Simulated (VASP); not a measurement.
The system is Mo.

```xyz
1
Lattice="2.7126 0.0000 0.0000 -1.3563 2.3492 0.0000 0.0000 0.0000 2.5346" Properties=species:S:1:pos:R:3 pbc="T T T"
Mo    0.0000    0.0000    0.0000
```

This isn't the form of Mo at room conditions, which is bcc.

| Quantity | Value |
| --- | --- |
| Program | VASP 6.6.1 |
| Task | relaxation of cell and atoms |
| Functional | PBEsol |
| Potentials or basis | VASP PAW PBE potentials, release 64 (Mo_sv) |
| Cutoff | 600 eV |
| k mesh | 24 × 24 × 22 |
| Occupations | gaussian, width 0.1 eV |
| Spin | no spin polarisation |

At the start: pressure 2.0 GPa; volume 16.15 Å³/atom.

Q: How do energy, volume and symmetry change on relaxing?

A: Over 10 steps the energy falls by 10.0 meV/atom and the volume is 16.29 Å³/atom (+0.8 %); space group P6/mmm (No. 191, to 0.1 Å) before and after.

The path:
| step | energy change (eV) | largest force (eV/Å) | pressure (GPa) | volume (Å³) |
| --- | --- | --- | --- | --- |
| 1 | 0.0000 | 0.0000 | 1.99 | 16.15 |
| 2 | -0.0007 | 0.0000 | -3.96 | 16.61 |
| 3 | -0.0095 | 0.0000 | -1.38 | 16.39 |
| 4 | -0.0081 | 0.0000 | 2.42 | 16.12 |
| 5 | -0.0100 | 0.0000 | -0.20 | 16.30 |
| 6 | -0.0100 | 0.0000 | -0.06 | 16.29 |
| 7 | -0.0100 | 0.0000 | -0.01 | 16.29 |
| 8 | -0.0100 | 0.0000 | -0.04 | 16.29 |
| 9 | -0.0100 | 0.0000 | 0.12 | 16.28 |
| 10 | -0.0100 | 0.0000 | 0.09 | 16.29 |

Final structure:
```xyz
1
Lattice="2.7452 0.0000 0.0000 -1.3726 2.3774 0.0000 0.0000 0.0000 2.4957" Properties=species:S:1:pos:R:3 pbc="T T T"
Mo    0.0000    0.0000    0.0000
```

Caveat: the PAW data sets were made with another functional, which shifts forces and pressure a little.

The PBEsol cell relaxation behind this took 5 min on one MPI rank of Intel Xeon Platinum 8488C (Sapphire Rapids). The command was `mpirun -np 1 vasp_std > vasp.out`. The host was shared with other jobs, which can slow a run.
